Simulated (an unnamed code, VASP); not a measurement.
# Two plane-wave programs on ScAl4As

```
Sc Al As
1.0
     0.00000    4.52080    4.52080
     4.52080    0.00000    4.52080
     4.52080    4.52080    0.00000
Sc Al As
1 4 1
Direct
  0.50000 0.50000 0.50000
  0.90049 0.29853 0.90049
  0.90049 0.90049 0.90049
  0.29853 0.90049 0.90049
  0.90049 0.90049 0.29853
  0.75000 0.75000 0.75000
```

Alike in both runs: task single point; functional PBE; k mesh 4 × 4 × 4; occupations gaussian, width 0.1 eV; collinear spin.

|  | VASP | unnamed code |
| --- | --- | --- |
| version | VASP 6.6.1 | unnamed code |
| potentials or method | VASP PAW PBE potentials, release 64 (Sc_sv, Al, As) | scalar-relativistic, plane waves, PAW |
| plane-wave cutoff (eV) | 500 | 420 |
| valence electrons in the cell | 28 | 38 |

VASP gave:

* gap on the k mesh at the Fermi level (eV): none
* pressure (GPa): 0.3
* rms of the force components (eV/Å): 0.020
* net moment per atom (μB): 0.00

Task: What did the unnamed code give for the same quantities?

Result: gap on the k mesh at the Fermi level (eV): none; pressure (GPa): 0.3; rms of the force components (eV/Å): 0.010; net moment per atom (μB): 0.00.

Atom by atom the forces differ by 0.009 eV/Å (rms over components). A gap of «none» marks a metal or a gap that the smearing closes. VASP's potentials hold 28 valence electrons a cell and the unnamed code's 38, so a difference there can come from the potentials and not from the codes. The unnamed code's warnings: seeded moment not kept.

Run times:

|  | VASP | unnamed code |
| --- | --- | --- |
| wall time | not given | 26 s |
| run on | 1 core | 1 thread |
| processor | Intel Xeon 8259CL | Intel Xeon at 2.5 GHz (Skylake/Cascade Lake) |
| launch command | `mpirun -np 1 vasp_std > vasp.out` | `dft run input.yaml --threads 1 --pin off --max-ram 2560MiB --backend cpu --events-out ev --progress --plain --runs-dir out` |

Each time is that of a single run on a shared host, so it is rough. A time includes anything else that the run computed. The unnamed code was a development build.
